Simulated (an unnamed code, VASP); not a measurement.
# ZnPdC4N4: VASP beside the unnamed code

```
Zn Pd C N
1.0
     7.23441    0.00000    0.00000
     0.00000    7.23441    0.00000
     0.00000    0.00000    3.68963
Zn Pd C N
1 1 4 4
Cartesian
  3.6172 3.6172 0.0000
  0.0000 0.0000 0.0000
  1.3704 5.8640 0.0000
  5.8640 1.3704 0.0000
  1.3704 1.3704 0.0000
  5.8640 5.8640 0.0000
  2.1977 5.0367 0.0000
  5.0367 2.1977 0.0000
  2.1977 2.1977 0.0000
  5.0367 5.0367 0.0000
```

Alike in both runs: task single point; functional PBE; k mesh 4 × 4 × 6; occupations gaussian, width 0.1 eV; no spin polarisation.

|  | VASP | unnamed code |
| --- | --- | --- |
| version | VASP 6.6.1 | unnamed code |
| potentials or method | VASP PAW PBE potentials, release 64 (Zn, Pd_sv_GW, C, N) | scalar-relativistic, plane waves, PAW |
| plane-wave cutoff (eV) | 700 | 420 |
| valence electrons in the cell | 66 | 66 |

VASP gave:

```
gap on the k mesh at the Fermi level (eV)                     : 1.80
least direct gap on the mesh (eV)                             : 1.94
pressure (GPa)                                                : 2.3
traceless stress, the component that is largest in VASP (GPa) : -1.46
rms of the force components (eV/Å)                            : 0.430
```

Problem. Estimate the unnamed code's values.

Solution. gap on the k mesh at the Fermi level (eV): 1.80; least direct gap on the mesh (eV): 1.94; pressure (GPa): 2.0; traceless stress, the component that is largest in VASP (GPa): -0.97; rms of the force components (eV/Å): 0.599.

Atom by atom the forces differ by 0.176 eV/Å (rms over components).

Noted on VASP's run: the standard files for N, O and F lose accuracy on very short bonds.

Time and hardware:

|  | VASP | unnamed code |
| --- | --- | --- |
| wall time | not given | 30 s |
| run on | 1 core | 1 thread |
| processor | Intel Xeon Platinum 8259CL (Skylake/Cascade Lake) | Intel Xeon at 2.5 GHz (Skylake/Cascade Lake) |
| launch command | `mpirun -np 1 vasp_std > vasp.out` | `dft run input.yaml --threads 1 --pin off --max-ram 2560MiB --backend cpu --events-out ev --progress --plain --runs-dir out` |

Each time is that of a single run on a shared host, so it is rough. A run may also have computed things that aren't shown. The unnamed code was a development build. These times show the scale of the cost.
